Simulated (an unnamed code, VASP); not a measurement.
One calculation of Ta2SN4, two programs

The input INCAR:

```
SYSTEM = Ta2SN4
PREC = Accurate
ENCUT = 520
EDIFF = 1E-7
ISMEAR = 0
SIGMA = 0.1
LREAL = .FALSE.
LASPH = .TRUE.
NELM = 60
ALGO = Normal
ISIF = 2
LWAVE = .FALSE.
LCHARG = .FALSE.
GGA = PE
NBANDS = 33
```

File KPOINTS:

```
regular mesh
0
G
  4 4 2
  0 0 0
```

Contents of POSCAR:

```
Ta2SN4
1.0
    3.2200950445     -3.6000734817      0.0445155832
    3.2200950445      3.6000734817      0.0445155832
   -1.6911596064      0.0000000000      5.8412200545
Ta S N
2 1 4
Direct
    0.2749365433      0.7747900369      0.5283346157
    0.7747900369      0.2749365433      0.5283346157
    0.8572731871      0.8572731871      0.8568382458
    0.9936151062      0.4704540964      0.3571791787
    0.0360947394      0.0360947394      0.6860533546
    0.4704540964      0.9936151062      0.3571791787
    0.5928372408      0.5928372408      0.6860817506
```

Input for the unnamed code:

```yaml
crystal:
  lattice:
    - [3.2200950445, -3.6000734817, 0.0445155832]
    - [3.2200950445, 3.6000734817, 0.0445155832]
    - [-1.6911596064, 0.0, 5.8412200545]
  atoms:
    - { symbol: Ta, position: [0.2749365433, 0.7747900369, 0.5283346157] }
    - { symbol: Ta, position: [0.7747900369, 0.2749365433, 0.5283346157] }
    - { symbol: S, position: [0.8572731871, 0.8572731871, 0.8568382458] }
    - { symbol: "N", position: [0.9936151062, 0.4704540964, 0.3571791787] }
    - { symbol: "N", position: [0.0360947394, 0.0360947394, 0.6860533546] }
    - { symbol: "N", position: [0.4704540964, 0.9936151062, 0.3571791787] }
    - { symbol: "N", position: [0.5928372408, 0.5928372408, 0.6860817506] }
basis:
  ecutwfc: 420
kpoints:
  mp_grid: { grid: [4, 4, 2] }
hamiltonian:
  xc: pbe
scf:
  occupations: { method: gaussian, width: 0.1 }
  lower_state_search: "off"
output:
  forces: true
  stress: true
  eigenvalues: true
```

Alike in both runs: task single point; functional PBE; k mesh 4 × 4 × 2; occupations gaussian, width 0.1 eV; no spin polarisation.

```csv
,VASP,unnamed code
version,VASP 6.6.1,unnamed code
potentials or method,"VASP PAW PBE potentials, release 64 (Ta_pv, S, N)","scalar-relativistic, plane waves, PAW"
plane-wave cutoff (eV),520,420
valence electrons in the cell,48,52
```

```tsv
	VASP	unnamed code	unnamed code less VASP
gap on the k mesh at the Fermi level (eV)	1.90	1.91	+0.011
least direct gap on the mesh (eV)	1.94	1.95	+0.016
pressure (GPa)	0.3	0.0	-0.29
traceless stress, the component that is largest in VASP (GPa)	0.10	-0.02	-0.124
rms of the force components (eV/Å)	0.068	0.005	-0.0630
```

Atom by atom the forces differ by 0.064 eV/Å (rms over components). The functional is the same, so the differences come from potentials, cutoffs and numerics. VASP's potentials hold 48 valence electrons a cell and the unnamed code's 52, so a difference there can come from the potentials and not from the codes.

The k mesh is coarse, so the values compare programs but aren't converged. Spin-orbit coupling is off throughout.

Run times:

|  | unnamed code | VASP |
| --- | --- | --- |
| wall time | 11 s | not given |
| run on | 1 thread | 1 core |
| processor | Intel Xeon at 2.5 GHz (Skylake/Cascade Lake) | virtual AMD Turin |
| launch command | `dft run input.yaml --threads 1 --pin off --max-ram 2560MiB --backend cpu --events-out ev --progress --plain --runs-dir out` | `mpirun -np 1 vasp_std > vasp.out` |

Each time is that of a single run on a shared host, so it is rough. A run may also have computed things that aren't shown. The unnamed code was a development build.
